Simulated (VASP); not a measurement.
# CsCl (Fm-3m) in VASP: further runs

CsCl is run at these levels: PBE; tasks: electric field gradients.

Everything below comes from runs of VASP 6.6.1. Logs are shortened: lines on timing, memory, paths and dates and some standing lists are left out, and cuts for length are marked.

## 1. The cell of the first run

Symmetry: Fm-3m, No. 225, cubic system. Conventional cell: a = 7.020 Å, b = 7.020 Å, c = 7.020 Å, α = 90.00°, β = 90.00°, γ = 90.00°. Within 4.6 Å of Cs (site symmetry m-3m) lie 6 Cl at 3.51 Å. Cl (site symmetry m-3m) has 6 Cs at 3.51 Å within 4.6 Å.

## 2. Electric field gradients, PBE

Contents of INCAR:

```
PREC     = Accurate       # precision mode
ENCUT    = 400            # plane-wave cutoff, eV
EDIFF    = 1E-8           # SCF threshold, eV
ISMEAR   = -1             # smearing method
SIGMA    = 0.02           # smearing width, eV
LREAL    = F              # projectors in reciprocal space
LASPH    = T              # aspherical terms in the spheres
NELM     = 120            # most SCF steps
ALGO     = Normal         # electronic algorithm
ISIF     = 2              # what is computed and relaxed
LWAVE    = F              # write WAVECAR
LCHARG   = F              # write CHGCAR
GGA      = PE             # functional
LEFG     = T            
NBANDS   = 15             # bands
GGA_COMPAT= F
```

Contents of KPOINTS:

```
Automatic mesh
0
Gamma
  6 6 6
```

Contents of POSCAR:

```
CsCl
1.0
    0.0000000000      3.5100000000      3.5100000000
    3.5100000000      0.0000000000      3.5100000000
    3.5100000000      3.5100000000      0.0000000000
Cs Cl
1 1
Direct
    0.0000000000      0.0000000000      0.0000000000
    0.5000000000      0.5000000000      0.5000000000
```

Potentials or basis: VASP PAW PBE potentials, release 64 (Cs_sv, Cl).

Launch:

```sh
cat potpaw_PBE.64/Cs_sv/POTCAR potpaw_PBE.64/Cl/POTCAR > POTCAR
mpirun -np 1 vasp_std > vasp.out
```

OUTCAR:

```text
PREC = Accurate
   ENCUT = 400
   EDIFF = 1E-8
   ISMEAR = -1
   LREAL = F
   LASPH = T
   NELM = 120
   ISIF = 2
   GGA = PE

 ion  position               nearest neighbor table
   1  0.000  0.000  0.000-
   2  0.500  0.500  0.500-

  LATTYP: Found a face centered cubic cell.
 ALAT       =     7.0200000000

  Lattice vectors:

 A1 = (   0.0000000000,   3.5100000000,   3.5100000000)
 A2 = (   3.5100000000,   0.0000000000,   3.5100000000)
 A3 = (   3.5100000000,   3.5100000000,   0.0000000000)

Analysis of symmetry for initial positions (statically):
=====================================================================
 Subroutine PRICEL returns:
 Original cell was already a primitive cell.

 Routine SETGRP: Setting up the symmetry group for a
 face centered cubic supercell.

 Subroutine GETGRP returns: Found 48 space group operations
 (whereof 48 operations were pure point group operations)
 out of a pool of 48 trial point group operations.

The static configuration has the point symmetry O_h .

Analysis of symmetry for dynamics (positions and initial velocities):
=====================================================================
 Subroutine PRICEL returns:
 Original cell was already a primitive cell.

 Routine SETGRP: Setting up the symmetry group for a
 face centered cubic supercell.

 Subroutine GETGRP returns: Found 48 space group operations
 (whereof 48 operations were pure point group operations)
 out of a pool of 48 trial point group operations.

The dynamic configuration has the point symmetry O_h .

 Subroutine INISYM returns: Found 48 space group operations
 (whereof 48 operations are pure point group operations),
 and found     1 'primitive' translations

----------------------------------------------------------------------------------------

                                     Primitive cell

  volume of cell :      86.4871

  direct lattice vectors                    reciprocal lattice vectors
     0.000000000  3.510000000  3.510000000    -0.142450142  0.142450142  0.142450142
     3.510000000  0.000000000  3.510000000     0.142450142 -0.142450142  0.142450142
     3.510000000  3.510000000  0.000000000     0.142450142  0.142450142 -0.142450142

  length of vectors
     4.963889604  4.963889604  4.963889604     0.246730884  0.246730884  0.246730884

  position of ions in fractional coordinates (direct lattice)
     0.000000000  0.000000000  0.000000000
     0.500000000  0.500000000  0.500000000

  ion indices of the primitive-cell ions
   primitive index   ion index
                 1           1
                 2           2

----------------------------------------------------------------------------------------

 KPOINTS: Automatic mesh

Automatic generation of k-mesh.
 Grid dimensions read from file:
 generate k-points for:    6    6    6

 Generating k-lattice:

  Cartesian coordinates                     Fractional coordinates (reciprocal lattice)
    -0.023741690  0.023741690  0.023741690     0.166666667  0.000000000  0.000000000
     0.023741690 -0.023741690  0.023741690     0.000000000  0.166666667  0.000000000
     0.023741690  0.023741690 -0.023741690     0.000000000  0.000000000  0.166666667

  Length of vectors
     0.041121814  0.041121814  0.041121814

  Shift w.r.t. Gamma in fractional coordinates (k-lattice)
     0.000000000  0.000000000  0.000000000

 Subroutine IBZKPT returns following result:
 ===========================================

 Found     16 irreducible k-points:

 Following reciprocal coordinates:
            Coordinates               Weight
  0.000000  0.000000  0.000000      1.000000
  0.166667  0.000000  0.000000      8.000000
  0.333333  0.000000  0.000000      8.000000
  0.500000  0.000000  0.000000      4.000000
  0.166667  0.166667  0.000000      6.000000
  0.333333  0.166667  0.000000     24.000000
[... 8 lines left out ...]
 -0.333333  0.333333  0.166667     24.000000
 -0.333333  0.500000  0.166667     12.000000
   k-points           NKPTS =     16   k-points in BZ     NKDIM =     16   number of bands    NBANDS=     15
   number of dos      NEDOS =    301   number of ions     NIONS =      2
   total plane-waves  NPLWV =  32768
   dimension x,y,z NGX =    32 NGY =   32 NGZ =   32
   dimension x,y,z NGXF=    64 NGYF=   64 NGZF=   64
   ions per type =               1   1
   NGX,Y,Z   is equivalent  to a cutoff of  10.72, 10.72, 10.72 a.u.
   NGXF,Y,Z  is equivalent  to a cutoff of  21.43, 21.43, 21.43 a.u.
 SYSTEM =  unknown system
   PREC   = accura    normal or accurate (medium, high low for compatibility)
   ISTART =      0    job   : 0-new  1-cont  2-samecut
   ICHARG =      2    charge: 1-file 2-atom 10-const
   ISPIN  =      1    spin polarized calculation?
   LNONCOLLINEAR =      F non collinear calculations
   LSORBIT =      F    spin-orbit coupling
   LASPH  =      T    aspherical Exc in radial PAW
   ENCUT  =  400.0 eV  29.40 Ry    5.42 a.u.   8.09  8.09  8.09*2*pi/ulx,y,z
   NELM   =    120;   NELMIN=  2; NELMDL= -5     # of ELM steps
   EDIFF  = 0.1E-07   stopping-criterion for ELM
   LREAL  =      F    real-space projection
   EDIFFG = 0.1E-06   stopping-criterion for IOM
   NSW    =      0    number of steps for IOM
   IBRION =     -1    ionic relax: 0-MD 1-quasi-New 2-CG
   NFREE  =      0    steps in history (QN), initial steepest desc. (CG)
   ISIF   =      2    stress and relaxation
   ISYM   =      2    0-nonsym 1-usesym 2-fastsym
   POTIM  = 0.5000    time-step for ionic-motion
   TEBEG  =    0.0;   TEEND  =   0.0 temperature during run
   PSTRESS=    0.0 pullay stress
   NELECT =      16.0000    total number of electrons
   NUPDOWN=      -1.0000    fix difference up-down
   EMIN   =  10.00;   EMAX   =-10.00  energy-range for DOS
   EFERMI =   0.00;   METHOD = LEGACY
   ISMEAR =    -1;   SIGMA  =   0.02  broadening in eV -4-tet -1-fermi 0-gaus
   EFERMI_NEDOS =   21; number of points for ismear=-14 and -15
   IALGO  =     38    algorithm
   IMIX   =      4    mixing-type and parameters
     AMIX     =   0.40;   BMIX     =  1.00
     AMIX_MAG =   1.60;   BMIX_MAG =  1.00
  volume/ion in A,a.u.               =      43.24       291.82
  Fermi-wavevector in a.u.,A,eV,Ry     =   0.932820  1.762774 11.839145  0.870153
  Thomas-Fermi vector in A             =   2.059457
   LORBIT       =      0    0 simple, 1 ext, 2 COOP (PROOUT), +10 PAW based schemes
   GGA     = PE    functional components
   LHFCALC =     F    Hartree Fock is set to
   AEXX    =    0.0000 exact exchange contribution
   IVDW    =     0    specifies the selected vdW correction
   LEPSILON=     F    determine dielectric tensor
   LRPA    =     F    only Hartree local field effects (RPA)
 non-spin polarized calculation
  energy-cutoff  :      400.00
  volume of cell :       86.49
 maximum number of plane-waves:      1591
   NGX = 17   NGY = 17   NGZ = 17

 number of electron      16.0000004 magnetization

 Free energy of the ion-electron system (eV)
  ---------------------------------------------------
  ext. energy  EPLUGINS =         0.00000000
  ---------------------------------------------------
  free energy    TOTEN  =        -6.63470702 eV

  energy without entropy =       -6.63470702  energy(sigma->0) =       -6.63470702

 E-fermi :  -1.0608     XC(G=0):  -7.1887

 val. band max:       -1.5901305697   @ k =   0.5000   0.5000   0.0000
 cond. band min:       3.3065283319   @ k =   0.0000   0.0000   0.0000
 fundamental gap:      4.8966589016
 Fermi energy:        -1.0607970721

 k-point     1 :       0.0000    0.0000    0.0000
  band No.  band energies     occupation
      1     -20.5518      2.00000
      2     -13.4717      2.00000
      3      -7.2709      2.00000
      4      -7.2709      2.00000
      5      -7.2709      2.00000
      6      -1.6062      2.00000
      7      -1.6062      2.00000
      8      -1.6062      2.00000
      9       3.3065      0.00000
     10       5.4342      0.00000
     11       5.4342      0.00000
     12       5.4342      0.00000
     13       6.3429      0.00000
     14       6.3429      0.00000
     15       9.2268      0.00000
[... 253 lines left out ...]
 k-point    16 :      -0.3333    0.5000    0.1667
  band No.  band energies     occupation
      1     -20.5107      2.00000
      2     -13.4893      2.00000
      3      -7.6142      2.00000
      4      -7.4932      2.00000
      5      -7.3323      2.00000
      6      -1.8870      2.00000
      7      -1.6174      2.00000
      8      -1.6110      2.00000
      9       4.5641      0.00000
     10       6.1567      0.00000
     11       6.2621      0.00000
     12       7.7475      0.00000
     13       8.0096      0.00000
     14       8.6096      0.00000
     15       9.5913      0.00000

------------------------ aborting loop because EDIFF is reached ----------------------------------------

  FORCE on cell =-STRESS in cart. coord.  units (eV):
  Direction    XX          YY          ZZ          XY          YZ          ZX
  --------------------------------------------------------------------------------------
  -------------------------------------------------------------------------------------
  Total        0.1731789      0.1731789      0.1731789     -0.0000000      0.0000000      0.0000000
  in kB        3.2081458      3.2081458      3.2081458     -0.0000000      0.0000000      0.0000000
  external PRESSURE =       3.2081458 kB  Pullay stress =       0.0000000 kB

 VOLUME and BASIS-vectors are now :
 -----------------------------------------------------------------------------
  energy-cutoff  :      400.00
  volume of cell :       86.49
      direct lattice vectors                 reciprocal lattice vectors
     0.000000000  3.510000000  3.510000000    -0.142450142  0.142450142  0.142450142
     3.510000000  0.000000000  3.510000000     0.142450142 -0.142450142  0.142450142
     3.510000000  3.510000000  0.000000000     0.142450142  0.142450142 -0.142450142

 POSITION                                       TOTAL-FORCE (eV/Angst)
 -----------------------------------------------------------------------------------
      0.00000      0.00000      0.00000        -0.000000     -0.000000     -0.000000
      3.51000      3.51000      3.51000         0.000000      0.000000      0.000000
 -----------------------------------------------------------------------------------
    total drift:                                0.000000     -0.000000      0.000000

  FREE ENERGIE OF THE ION-ELECTRON SYSTEM (eV)
  ---------------------------------------------------
  free  energy   TOTEN  =        -6.6347070166 eV

  energy  without entropy=       -6.6347070166  energy(sigma->0) =       -6.63470702

 Electric field gradients (V/A^2)
---------------------------------------------------------------------
 ion       V_xx      V_yy      V_zz      V_xy      V_xz      V_yz
---------------------------------------------------------------------
   1      -0.000     0.000    -0.000    -0.001    -0.001    -0.001
   2      -0.000    -0.000     0.000    -0.000    -0.000    -0.000
---------------------------------------------------------------------

 Electric field gradients after diagonalization (V/A^2)
 (convention: |V_zz| > |V_xx| > |V_yy|)
----------------------------------------------------------------------
 ion       V_xx      V_yy      V_zz     asymmetry (V_yy - V_xx)/ V_zz
----------------------------------------------------------------------
   1       0.001     0.001    -0.002       0.000
   2       0.000     0.000    -0.000       0.000
----------------------------------------------------------------------

           NMR quadrupolar parameters

 Cq : quadrupolar parameter    Cq=e*Q*V_zz/h
 eta: asymmetry parameters     (V_yy - V_xx)/ V_zz
 Q  : nuclear electric quadrupole moment in mb (millibarn)
----------------------------------------------------------------------
 ion       Cq(MHz)       eta       Q (mb)
----------------------------------------------------------------------
   1      -0.000       0.000       1.000
   2      -0.000       0.000       1.000
----------------------------------------------------------------------
```

Wall time 25 s (1 thread of Intel Xeon 8259CL, shared host); peak memory 0.18 GiB.

What came out:

| Quantity | Value |
| --- | --- |
| Free energy | -6.6347 eV |
| Pressure | 0.3 GPa |
| Band gap on the k mesh | 4.90 eV, indirect (least direct gap 4.91 eV) |

Levels at points of the mesh, in eV from the valence-band top:
```tsv
k point	band 4	band 5	band 6	band 7	band 8	band 9	band 10	band 11	band 12	band 13
(0.00, 0.00, 0.00)	-5.68	-5.68	-0.02	-0.02	-0.02	4.90	7.02	7.02	7.02	7.93
(0.50, 0.00, 0.00)	-5.69	-5.69	-0.63	-0.36	-0.36	6.93	7.78	8.69	8.69	10.50
(0.50, 0.50, 0.00)	-5.84	-5.84	-0.02	0.00	0.00	5.51	7.32	8.92	9.16	9.73
```

Caveat: without QUAD_EFG the Cq values of the log hold for a quadrupole moment of 1 mb, not for the nuclei; spin-orbit coupling is left out, which moves the levels of the heavy elements.

## 3. Electric field gradients, PBE (volume scaled by 1.025)

Contents of INCAR:

```
ALGO = Normal
EDIFF = 1E-8
ENCUT = 400
GGA = PE
GGA_COMPAT = False
ISIF = 2
ISMEAR = -1
LASPH = True
LCHARG = False
LEFG = True
LREAL = False
LWAVE = False
NBANDS = 15
NELM = 120
PREC = Accurate
SIGMA = 0.02
```

Contents of KPOINTS:

```
k-points
0
Gamma
  6 6 6
```

Contents of POSCAR:

```
CsCl
1.0
    0.0000000000      3.5390095800      3.5390095800
    3.5390095800      0.0000000000      3.5390095800
    3.5390095800      3.5390095800      0.0000000000
Cs Cl
1 1
Direct
    0.0000000000      0.0000000000      0.0000000000
    0.5000000000      0.5000000000      0.5000000000
```

Potentials or basis: VASP PAW PBE potentials, release 64 (Cs_sv, Cl).

Launch:

```sh
cat potpaw_PBE.64/Cs_sv/POTCAR potpaw_PBE.64/Cl/POTCAR > POTCAR
mpirun -np 1 vasp_std > vasp.out
```

OUTCAR:

```text
EDIFF = 1E-8
   ENCUT = 400
   GGA = PE
   ISIF = 2
   ISMEAR = -1
   LASPH = True
   LREAL = False
   NELM = 120
   PREC = Accurate

 ion  position               nearest neighbor table
   1  0.000  0.000  0.000-
   2  0.500  0.500  0.500-

  LATTYP: Found a face centered cubic cell.
 ALAT       =     7.0780191600

  Lattice vectors:

 A1 = (   0.0000000000,   3.5390095800,   3.5390095800)
 A2 = (   3.5390095800,   0.0000000000,   3.5390095800)
 A3 = (   3.5390095800,   3.5390095800,   0.0000000000)

Analysis of symmetry for initial positions (statically):
=====================================================================
 Subroutine PRICEL returns:
 Original cell was already a primitive cell.

 Routine SETGRP: Setting up the symmetry group for a
 face centered cubic supercell.

 Subroutine GETGRP returns: Found 48 space group operations
 (whereof 48 operations were pure point group operations)
 out of a pool of 48 trial point group operations.

The static configuration has the point symmetry O_h .

Analysis of symmetry for dynamics (positions and initial velocities):
=====================================================================
 Subroutine PRICEL returns:
 Original cell was already a primitive cell.

 Routine SETGRP: Setting up the symmetry group for a
 face centered cubic supercell.

 Subroutine GETGRP returns: Found 48 space group operations
 (whereof 48 operations were pure point group operations)
 out of a pool of 48 trial point group operations.

The dynamic configuration has the point symmetry O_h .

[... 419 lines left out ...]
      4      -7.6250      2.00000
      5      -7.4803      2.00000
      6      -1.9628      2.00000
      7      -1.7225      2.00000
      8      -1.7106      2.00000
      9       4.4632      0.00000
     10       6.0003      0.00000
     11       6.0723      0.00000
     12       7.5407      0.00000
     13       7.8039      0.00000
     14       8.3983      0.00000
     15       9.3448      0.00000

------------------------ aborting loop because EDIFF is reached ----------------------------------------

  FORCE on cell =-STRESS in cart. coord.  units (eV):
  Direction    XX          YY          ZZ          XY          YZ          ZX
  --------------------------------------------------------------------------------------
  -------------------------------------------------------------------------------------
  Total       -0.0018132     -0.0018132     -0.0018132      0.0000000      0.0000000     -0.0000000
  in kB       -0.0327696     -0.0327696     -0.0327696      0.0000000      0.0000000     -0.0000000
  external PRESSURE =      -0.0327696 kB  Pullay stress =       0.0000000 kB

 VOLUME and BASIS-vectors are now :
 -----------------------------------------------------------------------------
  energy-cutoff  :      400.00
  volume of cell :       88.65
      direct lattice vectors                 reciprocal lattice vectors
     0.000000000  3.539009580  3.539009580    -0.141282466  0.141282466  0.141282466
     3.539009580  0.000000000  3.539009580     0.141282466 -0.141282466  0.141282466
     3.539009580  3.539009580  0.000000000     0.141282466  0.141282466 -0.141282466

 POSITION                                       TOTAL-FORCE (eV/Angst)
 -----------------------------------------------------------------------------------
      0.00000      0.00000      0.00000        -0.000000     -0.000000     -0.000000
      3.53901      3.53901      3.53901         0.000000      0.000000      0.000000
 -----------------------------------------------------------------------------------
    total drift:                                0.000000      0.000000      0.000000

  FREE ENERGIE OF THE ION-ELECTRON SYSTEM (eV)
  ---------------------------------------------------
  free  energy   TOTEN  =        -6.6372754136 eV

  energy  without entropy=       -6.6372754136  energy(sigma->0) =       -6.63727541

 Electric field gradients (V/A^2)
---------------------------------------------------------------------
 ion       V_xx      V_yy      V_zz      V_xy      V_xz      V_yz
---------------------------------------------------------------------
   1      -0.000    -0.000     0.000    -0.000    -0.000    -0.000
   2      -0.000     0.000    -0.000     0.001     0.001     0.001
---------------------------------------------------------------------

 Electric field gradients after diagonalization (V/A^2)
 (convention: |V_zz| > |V_xx| > |V_yy|)
----------------------------------------------------------------------
 ion       V_xx      V_yy      V_zz     asymmetry (V_yy - V_xx)/ V_zz
----------------------------------------------------------------------
   1       0.000     0.000    -0.001       0.000
   2      -0.001    -0.001     0.002       0.000
----------------------------------------------------------------------

           NMR quadrupolar parameters

 Cq : quadrupolar parameter    Cq=e*Q*V_zz/h
 eta: asymmetry parameters     (V_yy - V_xx)/ V_zz
 Q  : nuclear electric quadrupole moment in mb (millibarn)
----------------------------------------------------------------------
 ion       Cq(MHz)       eta       Q (mb)
----------------------------------------------------------------------
   1      -0.000       0.000       1.000
   2       0.000       0.000       1.000
----------------------------------------------------------------------
```

Run time: 37 s. Hardware: 1 thread of Intel Xeon 8259CL, shared host; peak memory 0.2 GiB.

What came out:

| Item | Value |
| --- | --- |
| Free energy | -6.6373 eV |
| Pressure | 0.0 GPa |
| Band gap on the k mesh | 4.83 eV, indirect (least direct gap 4.84 eV) |

Levels at points of the mesh, in eV from the valence-band top:
| k point | band 5 | band 6 | band 7 | band 8 | band 9 | band 10 | band 11 | band 12 |
| --- | --- | --- | --- | --- | --- | --- | --- | --- |
| (0.00, 0.00, 0.00) | -5.73 | -0.01 | -0.01 | -0.01 | 4.83 | 7.01 | 7.01 | 7.01 |
| (0.50, 0.00, 0.00) | -5.75 | -0.60 | -0.33 | -0.33 | 6.87 | 7.69 | 8.61 | 8.61 |
| (0.50, 0.50, 0.00) | -5.88 | -0.03 | 0.00 | 0.00 | 5.53 | 7.23 | 8.86 | 9.04 |

Caveat: without QUAD_EFG the Cq values of the log hold for a quadrupole moment of 1 mb, not for the nuclei; spin-orbit coupling is left out, which moves the levels of the heavy elements.

[end of part 1 of 2]
